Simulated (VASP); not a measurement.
# InSe in VASP: single point with r2SCAN

Aim: the single point of InSe with r2SCAN.

Everything below comes from runs of VASP 6.6.1. Logs are shortened: lines on timing, memory, paths and dates and some standing lists are left out, and cuts for length are marked.

## Step 1: The cell of the first run

The cell holds a slab with vacuum, 4 atoms: a = 4.036 Å, b = 4.036 Å, c = 26.256 Å, α = 90.00°, β = 90.00°, γ = 120.00°.

## Step 2: Single point, r2SCAN

POSCAR

```
InSe
1.0
    4.0358490399      0.0000000000      0.0000000000
   -2.0179245199      3.4951477944      0.0000000000
    0.0000000000      0.0000000000     26.2563294062
Se In
2 2
Direct
    0.6666666667      0.0000000000      0.5246134024
    0.6666666667      0.0000000000      0.7301844615
    0.3333333333      0.3333333333      0.5749881993
    0.3333333333      0.3333333333      0.6820972114
```

INCAR.step1

```
SYSTEM = InSe
  PREC = Accurate
  ENCUT = 440
  ISMEAR = 0
  SIGMA = 0.04
  LREAL = .FALSE.
  LASPH = .TRUE.
  NELM = 120
  LDIPOL = .TRUE.
  IDIPOL = 3
  DIPOL = 0.5 0.5 0.628
  NBANDS = 27
  GGA = PE
  ALGO = Normal
  EDIFF = 1E-5
  LWAVE = .TRUE.
  LCHARG = .FALSE.
  GGA_COMPAT = .FALSE.
  NELMDL = -8
```

INCAR.step2

```
SYSTEM = InSe
  PREC = Accurate
  ENCUT = 440
  EDIFF = 1E-6
  ISMEAR = 0
  SIGMA = 0.04
  LREAL = .FALSE.
  LASPH = .TRUE.
  NELM = 120
  ALGO = Normal
  ISIF = 2
  LWAVE = .FALSE.
  LCHARG = .TRUE.
  LDIPOL = .TRUE.
  IDIPOL = 3
  DIPOL = 0.5 0.5 0.628
  METAGGA = R2SCAN
  LMIXTAU = .TRUE.
  LELF = .TRUE.
  LVHAR = .TRUE.
  LVACPOTAV = .TRUE.
  NBANDS = 27
  ISTART = 1
  GGA_COMPAT = .FALSE.
```

KPOINTS

```
Automatic mesh
0
G
  9 9 1
  0 0 0
```

Potentials or basis: VASP PAW PBE potentials, release 64 (Se, In_d).

Started as:

```console
cat potpaw_PBE.64/Se/POTCAR potpaw_PBE.64/In_d/POTCAR > POTCAR
cp INCAR.step1 INCAR
mpirun -np 1 vasp_std > vasp.out
cp INCAR.step2 INCAR
mpirun -np 1 vasp_std > vasp.out
```

OUTCAR:

```text
SYSTEM = InSe
   PREC = Accurate
   ENCUT = 440
   EDIFF = 1E-6
   ISMEAR = 0
   LREAL = .FALSE.
   LASPH = .TRUE.
   NELM = 120
   ISIF = 2
   METAGGA = R2SCAN
   ISTART = 1

 ion  position               nearest neighbor table
   1  0.667  0.000  0.525-   3 2.68   3 2.68   3 2.68
   2  0.667  0.000  0.730-   4 2.65   4 2.65   4 2.65
   3  0.333  0.333  0.575-   1 2.68   1 2.68   1 2.68   4 2.81
   4  0.333  0.333  0.682-   2 2.65   2 2.65   2 2.65   3 2.81

  LATTYP: Found a hexagonal cell.
 ALAT       =     4.0358490399
 C/A-ratio  =     6.5057758966

  Lattice vectors:

 A1 = (   4.0358490399,   0.0000000000,   0.0000000000)
 A2 = (  -2.0179245199,   3.4951477944,   0.0000000000)
 A3 = (   0.0000000000,   0.0000000000,  26.2563294062)

Analysis of symmetry for initial positions (statically):
=====================================================================
 Subroutine PRICEL returns:
 Original cell was already a primitive cell.

 Routine SETGRP: Setting up the symmetry group for a
 hexagonal supercell.

 Subroutine GETGRP returns: Found  6 space group operations
 (whereof  1 operations were pure point group operations)
 out of a pool of 24 trial point group operations.

The static configuration has the point symmetry C_1 .
 The point group associated with its full space group is C_3v.

Analysis of symmetry for dynamics (positions and initial velocities):
=====================================================================
 Subroutine PRICEL returns:
 Original cell was already a primitive cell.

 Routine SETGRP: Setting up the symmetry group for a
 hexagonal supercell.

 Subroutine GETGRP returns: Found  6 space group operations
 (whereof  1 operations were pure point group operations)
 out of a pool of 24 trial point group operations.

The dynamic configuration has the point symmetry C_1 .
 The point group associated with its full space group is C_3v.

 Subroutine INISYM returns: Found  6 space group operations
 (whereof  1 operations are pure point group operations),
 and found     1 'primitive' translations

----------------------------------------------------------------------------------------

[... 81 lines left out ...]
   ENCUT  =  440.0 eV  32.34 Ry    5.69 a.u.   6.90  6.90 44.91*2*pi/ulx,y,z
   NELM   =    120;   NELMIN=  2; NELMDL=  0     # of ELM steps
   EDIFF  = 0.1E-05   stopping-criterion for ELM
   LREAL  =      F    real-space projection
   EDIFFG = 0.1E-04   stopping-criterion for IOM
   NSW    =      0    number of steps for IOM
   IBRION =     -1    ionic relax: 0-MD 1-quasi-New 2-CG
   NFREE  =      0    steps in history (QN), initial steepest desc. (CG)
   ISIF   =      2    stress and relaxation
   ISYM   =      2    0-nonsym 1-usesym 2-fastsym
   POTIM  = 0.5000    time-step for ionic-motion
   TEBEG  =    0.0;   TEEND  =   0.0 temperature during run
   PSTRESS=    0.0 pullay stress
   NELECT =      38.0000    total number of electrons
   NUPDOWN=      -1.0000    fix difference up-down
   EMIN   =  10.00;   EMAX   =-10.00  energy-range for DOS
   EFERMI =   0.00;   METHOD = LEGACY
   ISMEAR =     0;   SIGMA  =   0.04  broadening in eV -4-tet -1-fermi 0-gaus
   EFERMI_NEDOS =   21; number of points for ismear=-14 and -15
   IALGO  =     38    algorithm
   IMIX   =      4    mixing-type and parameters
     AMIX     =   0.40;   BMIX     =  1.00
     AMIX_MAG =   1.60;   BMIX_MAG =  1.00
  volume/ion in A,a.u.               =      92.59       624.84
  Fermi-wavevector in a.u.,A,eV,Ry     =   0.766404  1.448294  7.991727  0.587375
  Thomas-Fermi vector in A             =   1.866736
   LORBIT       =      0    0 simple, 1 ext, 2 COOP (PROOUT), +10 PAW based schemes
   METAGGA = R2SCAN    functional components
   LHFCALC =     F    Hartree Fock is set to
   AEXX    =    0.0000 exact exchange contribution
   IVDW    =     0    specifies the selected vdW correction
   LEPSILON=     F    determine dielectric tensor
   LRPA    =     F    only Hartree local field effects (RPA)
 non-spin polarized calculation
 Gauss-broadening in eV      SIGMA  =   0.04
  energy-cutoff  :      440.00
  volume of cell :      370.37
 maximum number of plane-waves:      7795
 NGX is ok and might be reduce to    28
   NGX = 13   NGY = 13   NGZ = 89

 number of electron      38.0000002 magnetization

 dipolmoment           0.000000      0.000000     -0.011356 electrons x Angstroem

 Free energy of the ion-electron system (eV)
  ---------------------------------------------------
  ext. energy  EPLUGINS =         0.00000000
  ---------------------------------------------------
  free energy    TOTEN  =       -76.41778455 eV

  energy without entropy =      -76.41778455  energy(sigma->0) =      -76.41778455

 E-fermi :  -3.1190     XC(G=0):  -3.2397

 val. band max:       -3.3263173356   @ k =   0.1111   0.0000   0.0000
 cond. band min:      -1.3293236751   @ k =   0.0000   0.0000   0.0000
 fundamental gap:      1.9969936604
 Fermi energy:        -3.1189995508

 k-point     1 :       0.0000    0.0000    0.0000
  band No.  band energies     occupation
      1     -17.8154      2.00000
      2     -17.6600      2.00000
      3     -17.6600      2.00000
      4     -17.5641      2.00000
      5     -17.5641      2.00000
      6     -17.4932      2.00000
[... 349 lines left out ...]
     26       4.8622      0.00000
     27       5.3902      0.00000

------------------------ aborting loop because EDIFF is reached ----------------------------------------

  FORCE on cell =-STRESS in cart. coord.  units (eV):
  Direction    XX          YY          ZZ          XY          YZ          ZX
  --------------------------------------------------------------------------------------
  -------------------------------------------------------------------------------------
  Total       -0.3873328     -0.3873328     -0.7493124     -0.0000000      0.0000000     -0.0000000
  in kB       -1.6755615     -1.6755615     -3.2414479     -0.0000000      0.0000000     -0.0000000
  external PRESSURE =      -2.1975236 kB  Pullay stress =       0.0000000 kB

 VOLUME and BASIS-vectors are now :
 -----------------------------------------------------------------------------
  energy-cutoff  :      440.00
  volume of cell :      370.37
      direct lattice vectors                 reciprocal lattice vectors
     4.035849040  0.000000000  0.000000000     0.247779337  0.143055467  0.000000000
    -2.017924520  3.495147794  0.000000000     0.000000000  0.286110934  0.000000000
     0.000000000  0.000000000 26.256329406     0.000000000  0.000000000  0.038086055

 POSITION                                       TOTAL-FORCE (eV/Angst)
 -----------------------------------------------------------------------------------
      2.69057      0.00000     13.77442         0.000000      0.000000      0.394524
      2.69057      0.00000     19.17196         0.000000      0.000000      0.018324
      0.67264      1.16505     15.09708        -0.000000     -0.000000     -0.309722
      0.67264      1.16505     17.90937        -0.000000      0.000000     -0.103127
 -----------------------------------------------------------------------------------
    total drift:                                0.000057     -0.000082     -0.003310

  FREE ENERGIE OF THE ION-ELECTRON SYSTEM (eV)
  ---------------------------------------------------
  free  energy   TOTEN  =       -76.4177845500 eV

  energy  without entropy=      -76.4177845500  energy(sigma->0) =      -76.41778455

 vacuum level on the upper side and lower side of the slab         2.886         3.032
```

Wall time 22 min (1 thread of Intel Xeon 8259CL, shared host); peak memory 0.44 GiB.

What came out:

```
Free energy            : -76.4178 eV
Largest force          : 0.395 eV/Å
Band gap on the k mesh : 2.00 eV (least direct gap 2.05 eV)
```

Forces on the atoms (eV/Å):
```
Se   0.000  0.000  0.395
Se   0.000  0.000  0.018
In   0.000  0.000 -0.310
In   0.000  0.000 -0.103
```

Caveat: the PAW data sets were made with another functional, which shifts forces and pressure a little; spin-orbit coupling is left out, which moves the levels of the heavy elements.
